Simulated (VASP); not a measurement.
# CrN in VASP: single point with PBE

Aim: the single point of CrN with PBE.

Everything below comes from runs of VASP 6.6.1. Logs are shortened: lines on timing, memory, paths and dates and some standing lists are left out, and cuts for length are marked.

## 1. The cell of the first run

The cell holds a sheet with vacuum, 2 atoms: a = 2.724 Å, b = 2.724 Å, c = 23.800 Å, α = 90.00°, β = 90.00°, γ = 90.00°.

## 2. Single point, PBE, collinear spin

Contents of INCAR:

```
SYSTEM = CrN
ALGO     = Normal         ! electronic algorithm
DIPOL    = 0.5 0.5 0.294
EDIFF    = 1E-6           ! SCF threshold, eV
ENCUT    = 520            ! plane-wave cutoff, eV
GGA      = PE             ! functional
IDIPOL   = 3            
ISIF     = 2              ! what is computed and relaxed
ISMEAR   = 0              ! smearing method
ISPIN    = 2              ! spin polarisation
LASPH    = .TRUE.         ! aspherical terms in the spheres
LCHARG   = .FALSE.        ! write CHGCAR
LDIPOL   = .TRUE.       
LMAXMIX  = 4              ! l up to which the mixer works
LORBIT   = 11             ! projections on sites
LREAL    = .FALSE.        ! projectors in reciprocal space
LWAVE    = .FALSE.        ! write WAVECAR
MAGMOM   = 2.16 -0.12     ! initial moments
NBANDS   = 20             ! bands
NELM     = 150            ! most SCF steps
PREC     = Accurate       ! precision mode
SIGMA    = 0.1            ! smearing width, eV
```

Contents of KPOINTS:

```
k-points
0
G
  20 20 1
  0 0 0
```

Contents of POSCAR:

```
CrN
1.0
    2.7241243030      0.0000000000      0.0000000000
    0.0000000000      2.7241243030      0.0000000000
    0.0000000000      0.0000000000     23.8000000000
Cr N
1 1
Direct
    0.5000000000      0.5000000000      0.2941176471
    0.0000000000      0.0000000000      0.2941176471
```

Potentials or basis: VASP PAW PBE potentials, release 64 (Cr_pv, N).

The run is started by

```
$ cat potpaw_PBE.64/Cr_pv/POTCAR potpaw_PBE.64/N/POTCAR > POTCAR
$ mpirun -np 1 vasp_std > vasp.out
```

OUTCAR:

```text
SYSTEM = CrN
   EDIFF = 1E-6
   ENCUT = 520
   GGA = PE
   ISIF = 2
   ISMEAR = 0
   ISPIN = 2
   LASPH = .TRUE.
   LORBIT = 11
   LREAL = .FALSE.
   NELM = 150
   PREC = Accurate

 ion  position               nearest neighbor table
   1  0.500  0.500  0.294-   2 1.93   2 1.93   2 1.93   2 1.93
   2  0.000  0.000  0.294-   1 1.93   1 1.93   1 1.93   1 1.93

  LATTYP: Found a simple tetragonal cell.
 ALAT       =     2.7241243030
 C/A-ratio  =     8.7367525681

  Lattice vectors:

 A1 = (   2.7241243030,   0.0000000000,   0.0000000000)
 A2 = (   0.0000000000,   2.7241243030,   0.0000000000)
 A3 = (   0.0000000000,   0.0000000000,  23.8000000000)

Analysis of symmetry for initial positions (statically):
=====================================================================
 Subroutine PRICEL returns:
 Original cell was already a primitive cell.

 Routine SETGRP: Setting up the symmetry group for a
 simple tetragonal supercell.

 Subroutine GETGRP returns: Found 16 space group operations
 (whereof  8 operations were pure point group operations)
 out of a pool of 16 trial point group operations.

The static configuration has the point symmetry C_4v.
 The point group associated with its full space group is D_4h.

Analysis of symmetry for dynamics (positions and initial velocities):
=====================================================================
 Subroutine PRICEL returns:
 Original cell was already a primitive cell.

 Routine SETGRP: Setting up the symmetry group for a
 simple tetragonal supercell.

 Subroutine GETGRP returns: Found 16 space group operations
 (whereof  8 operations were pure point group operations)
 out of a pool of 16 trial point group operations.

The dynamic configuration has the point symmetry C_4v.
 The point group associated with its full space group is D_4h.

Analysis of structural, dynamic, and magnetic symmetry:
=====================================================================
 Subroutine PRICEL returns:
 Original cell was already a primitive cell.

 Routine SETGRP: Setting up the symmetry group for a
 simple tetragonal supercell.

 Subroutine GETGRP returns: Found 16 space group operations
 (whereof  8 operations were pure point group operations)
 out of a pool of 16 trial point group operations.

The overall configuration has the point symmetry C_4v.
 The point group associated with its full space group is D_4h.

 Subroutine INISYM returns: Found 16 space group operations
 (whereof  8 operations are pure point group operations),
 and found     1 'primitive' translations

----------------------------------------------------------------------------------------

                                     Primitive cell

  volume of cell :     176.6163

  direct lattice vectors                    reciprocal lattice vectors
     2.724124303  0.000000000  0.000000000     0.367090444  0.000000000  0.000000000
     0.000000000  2.724124303  0.000000000     0.000000000  0.367090444  0.000000000
     0.000000000  0.000000000 23.800000000     0.000000000  0.000000000  0.042016807

  length of vectors
     2.724124303  2.724124303 23.800000000     0.367090444  0.367090444  0.042016807

  position of ions in fractional coordinates (direct lattice)
     0.500000000  0.500000000  0.294117647
     0.000000000  0.000000000  0.294117647

  ion indices of the primitive-cell ions
   primitive index   ion index
                 1           1
                 2           2

----------------------------------------------------------------------------------------

 KPOINTS: k-points

Automatic generation of k-mesh.
 Grid dimensions read from file:
 generate k-points for:   20   20    1

 Generating k-lattice:

  Cartesian coordinates                     Fractional coordinates (reciprocal lattice)
     0.018354522  0.000000000  0.000000000     0.050000000  0.000000000  0.000000000
     0.000000000  0.018354522  0.000000000     0.000000000  0.050000000  0.000000000
     0.000000000  0.000000000  0.042016807     0.000000000  0.000000000  1.000000000

  Length of vectors
     0.018354522  0.018354522  0.042016807

  Shift w.r.t. Gamma in fractional coordinates (k-lattice)
     0.000000000  0.000000000  0.000000000

 Subroutine IBZKPT returns following result:
 ===========================================

 Found     66 irreducible k-points:

 Following reciprocal coordinates:
            Coordinates               Weight
  0.000000  0.000000  0.000000      1.000000
  0.050000  0.000000  0.000000      4.000000
  0.100000  0.000000  0.000000      4.000000
  0.150000  0.000000  0.000000      4.000000
  0.200000  0.000000  0.000000      4.000000
  0.250000  0.000000  0.000000      4.000000
[... 16 lines left out ...]
  0.150000  0.100000  0.000000      8.000000
  0.200000  0.100000  0.000000      8.000000
 [... further k-points ...]
   k-points           NKPTS =     66   k-points in BZ     NKDIM =     66   number of bands    NBANDS=     20
   number of dos      NEDOS =    301   number of ions     NIONS =      2
   total plane-waves  NPLWV =  72000
   dimension x,y,z NGX =    20 NGY =   20 NGZ =  180
   dimension x,y,z NGXF=    40 NGYF=   40 NGZF=  360
   ions per type =               1   1
   NGX,Y,Z   is equivalent  to a cutoff of  12.21, 12.21, 12.57 a.u.
   NGXF,Y,Z  is equivalent  to a cutoff of  24.41, 24.41, 25.15 a.u.
 SYSTEM =  CrN
   PREC   = accura    normal or accurate (medium, high low for compatibility)
   ISTART =      0    job   : 0-new  1-cont  2-samecut
   ICHARG =      2    charge: 1-file 2-atom 10-const
   ISPIN  =      2    spin polarized calculation?
   LNONCOLLINEAR =      F non collinear calculations
   LSORBIT =      F    spin-orbit coupling
   LASPH  =      T    aspherical Exc in radial PAW
   ENCUT  =  520.0 eV  38.22 Ry    6.18 a.u.   5.07  5.07 44.25*2*pi/ulx,y,z
   NELM   =    150;   NELMIN=  2; NELMDL= -5     # of ELM steps
   EDIFF  = 0.1E-05   stopping-criterion for ELM
   LREAL  =      F    real-space projection
   EDIFFG = 0.1E-04   stopping-criterion for IOM
   NSW    =      0    number of steps for IOM
   IBRION =     -1    ionic relax: 0-MD 1-quasi-New 2-CG
   NFREE  =      0    steps in history (QN), initial steepest desc. (CG)
   ISIF   =      2    stress and relaxation
   ISYM   =      2    0-nonsym 1-usesym 2-fastsym
   POTIM  = 0.5000    time-step for ionic-motion
   TEBEG  =    0.0;   TEEND  =   0.0 temperature during run
   PSTRESS=    0.0 pullay stress
   NELECT =      17.0000    total number of electrons
   NUPDOWN=      -1.0000    fix difference up-down
   EMIN   =  10.00;   EMAX   =-10.00  energy-range for DOS
   EFERMI =   0.00;   METHOD = LEGACY
   ISMEAR =     0;   SIGMA  =   0.10  broadening in eV -4-tet -1-fermi 0-gaus
   EFERMI_NEDOS =   21; number of points for ismear=-14 and -15
   IALGO  =     38    algorithm
   IMIX   =      4    mixing-type and parameters
     AMIX     =   0.40;   BMIX     =  1.00
     AMIX_MAG =   1.60;   BMIX_MAG =  1.00
  volume/ion in A,a.u.               =      88.31       595.93
  Fermi-wavevector in a.u.,A,eV,Ry     =   0.750264  1.417794  7.658669  0.562896
  Thomas-Fermi vector in A             =   1.846975
   LORBIT       =     11    0 simple, 1 ext, 2 COOP (PROOUT), +10 PAW based schemes
   GGA     = PE    functional components
   LHFCALC =     F    Hartree Fock is set to
   AEXX    =    0.0000 exact exchange contribution
   IVDW    =     0    specifies the selected vdW correction
   LEPSILON=     F    determine dielectric tensor
   LRPA    =     F    only Hartree local field effects (RPA)
 spin polarized calculation
 Gauss-broadening in eV      SIGMA  =   0.10
  energy-cutoff  :      520.00
  volume of cell :      176.62
 maximum number of plane-waves:      4800
   NGX = 11   NGY = 11   NGZ = 89

 dipolmoment           0.000000      0.000000      0.000056 electrons x Angstroem

 number of electron      16.9999992 magnetization       2.4380997

 dipolmoment           0.000000      0.000000     -0.000003 electrons x Angstroem

 Free energy of the ion-electron system (eV)
  ---------------------------------------------------
  ext. energy  EPLUGINS =         0.00000000
  ---------------------------------------------------
  free energy    TOTEN  =       -17.85742027 eV

  energy without entropy =      -17.84979505  energy(sigma->0) =      -17.85360766

 E-fermi :  -2.3182     XC(G=0):  -2.0732

 val. band max:       -2.3472806105   @ k =   0.1000   0.1000   0.0000
 cond. band min:      -2.3044377786   @ k =   0.2500   0.0500   0.0000
 fundamental gap:      0.0428428319
 Fermi energy:        -2.3182497861

 spin component 1

 k-point     1 :       0.0000    0.0000    0.0000
  band No.  band energies     occupation
      1     -47.0898      1.00000
      2     -47.0769      1.00000
      3     -47.0769      1.00000
      4     -18.6911      1.00000
      5      -6.7494      1.00000
      6      -6.1150      1.00000
[... 12 lines left out ...]
     19       3.1346      0.00000
     20       3.7153      0.00000

 k-point     2 :       0.0500    0.0000    0.0000
  band No.  band energies     occupation
      1     -47.0891      1.00000
      2     -47.0842      1.00000
      3     -47.0760      1.00000
      4     -18.6519      1.00000
      5      -6.7737      1.00000
      6      -6.1992      1.00000
[... 12 lines left out ...]
     19       3.1778      0.00000
     20       3.7740      0.00000
[... 465 lines left out ...]
      3     -47.0817      1.00000
      4     -18.2210      1.00000
      5      -6.9964      1.00000
      6      -6.9614      1.00000
[... 12 lines left out ...]
     19       3.6853      0.00000
     20       4.4492      0.00000

 k-point    24 :       0.2000    0.1000    0.0000
  band No.  band energies     occupation
      1     -47.1749      1.00000
      2     -47.0915      1.00000
      3     -47.0780      1.00000
      4     -17.9940      1.00000
      5      -7.6319      1.00000
      6      -7.0451      1.00000
[... 12 lines left out ...]
     19       3.9717      0.00000
     20       4.8122      0.00000

 [... further k-points ...]

 spin component 2

 k-point     1 :       0.0000    0.0000    0.0000
  band No.  band energies     occupation
      1     -45.0014      1.00000
      2     -45.0014      1.00000
      3     -44.0678      1.00000
      4     -18.7136      1.00000
      5      -6.6730      1.00000
      6      -4.5801      1.00000
[... 12 lines left out ...]
     19       3.9718      0.00000
     20       5.0487      0.00000

 k-point     2 :       0.0500    0.0000    0.0000
  band No.  band energies     occupation
      1     -45.0095      1.00000
      2     -45.0003      1.00000
      3     -44.0670      1.00000
      4     -18.6754      1.00000
      5      -6.6774      1.00000
      6      -4.9409      1.00000
[... 12 lines left out ...]
     19       4.0281      0.00000
     20       5.0901      0.00000
[... 465 lines left out ...]
      3     -44.0584      1.00000
      4     -18.2573      1.00000
      5      -6.6934      1.00000
      6      -6.4917      1.00000
[... 12 lines left out ...]
     19       4.6736      0.00000
     20       5.5791      0.00000

 k-point    24 :       0.2000    0.1000    0.0000
  band No.  band energies     occupation
      1     -45.1106      1.00000
      2     -45.0171      1.00000
      3     -44.0541      1.00000
      4     -18.0385      1.00000
      5      -7.1481      1.00000
      6      -6.7003      1.00000
[... 12 lines left out ...]
     19       5.0190      0.00000
     20       5.8542      0.00000

 [... further k-points ...]

------------------------ aborting loop because EDIFF is reached ----------------------------------------

 vacuum level on the upper side and lower side of the slab       (xc-potential included)        -0.144        -0.147

  FORCE on cell =-STRESS in cart. coord.  units (eV):
  Direction    XX          YY          ZZ          XY          YZ          ZX
  --------------------------------------------------------------------------------------
  -------------------------------------------------------------------------------------
  Total        0.0907028      0.0907028     -0.0204892      0.0000000     -0.0000000     -0.0000000
  in kB        0.8228119      0.8228119     -0.1858677      0.0000000     -0.0000000     -0.0000000
  external PRESSURE =       0.4865854 kB  Pullay stress =       0.0000000 kB

 VOLUME and BASIS-vectors are now :
 -----------------------------------------------------------------------------
  energy-cutoff  :      520.00
  volume of cell :      176.62
      direct lattice vectors                 reciprocal lattice vectors
     2.724124303  0.000000000  0.000000000     0.367090444  0.000000000  0.000000000
     0.000000000  2.724124303  0.000000000     0.000000000  0.367090444  0.000000000
     0.000000000  0.000000000 23.800000000     0.000000000  0.000000000  0.042016807

 POSITION                                       TOTAL-FORCE (eV/Angst)
 -----------------------------------------------------------------------------------
      1.36206      1.36206      7.00000         0.000000      0.000000      0.000000
      0.00000      0.00000      7.00000        -0.000000      0.000000     -0.000000
 -----------------------------------------------------------------------------------
    total drift:                               -0.000000      0.000000     -0.000213

  FREE ENERGIE OF THE ION-ELECTRON SYSTEM (eV)
  ---------------------------------------------------
  free  energy   TOTEN  =       -17.8574202684 eV

  energy  without entropy=      -17.8497950469  energy(sigma->0) =      -17.85360766

 vacuum level on the upper side and lower side of the slab         1.338         1.336

 total charge

# of ion       s       p       d       tot
------------------------------------------
    1        0.326   6.387   4.214  10.927
    2        1.264   2.470   0.000   3.735
--------------------------------------------------
tot          1.590   8.857   4.214  14.662

 magnetization (x)

# of ion       s       p       d       tot
------------------------------------------
    1        0.056   0.017   2.269   2.342
    2       -0.009  -0.115   0.000  -0.124
--------------------------------------------------
tot          0.047  -0.098   2.269   2.218
```

Run time: 26 min. Hardware: 1 thread of Intel Xeon 8259CL, shared host; peak memory 0.56 GiB.

Results:

```
Free energy                                           : -17.8574 eV
Net moment                                            : 2.44 μB per cell
Site moments                                          : Cr +2.34; N -0.12 μB
Valence electrons inside the program's atomic spheres : Cr 10.93; N 3.73
```

Levels at points of the mesh, in eV from the Fermi level:
Spin up:
```csv
k point,band 8,band 9,band 10,band 11,band 12,band 13
"(0.00, 0.00, 0.00)",-1.71,-1.71,-1.09,-1.09,-1.00,2.84
"(0.50, 0.00, 0.00)",-1.48,-0.90,0.41,1.61,4.28,5.14
"(0.50, 0.50, 0.00)",-2.44,-1.82,-1.21,0.10,2.03,5.14
```
Spin down:
| k point | band 3 | band 4 | band 5 | band 6 | band 7 | band 8 | band 9 | band 10 | band 11 | band 12 |
| --- | --- | --- | --- | --- | --- | --- | --- | --- | --- | --- |
| (0.00, 0.00, 0.00) | -41.75 | -16.40 | -4.35 | -2.26 | -1.80 | -1.80 | -0.25 | 0.58 | 1.43 | 1.43 |
| (0.50, 0.00, 0.00) | -41.72 | -14.41 | -7.47 | -5.46 | -4.61 | 1.03 | 1.68 | 2.18 | 3.14 | 5.33 |
| (0.50, 0.50, 0.00) | -41.69 | -15.13 | -4.60 | -4.60 | -2.12 | -0.21 | -0.21 | 1.52 | 2.13 | 3.50 |
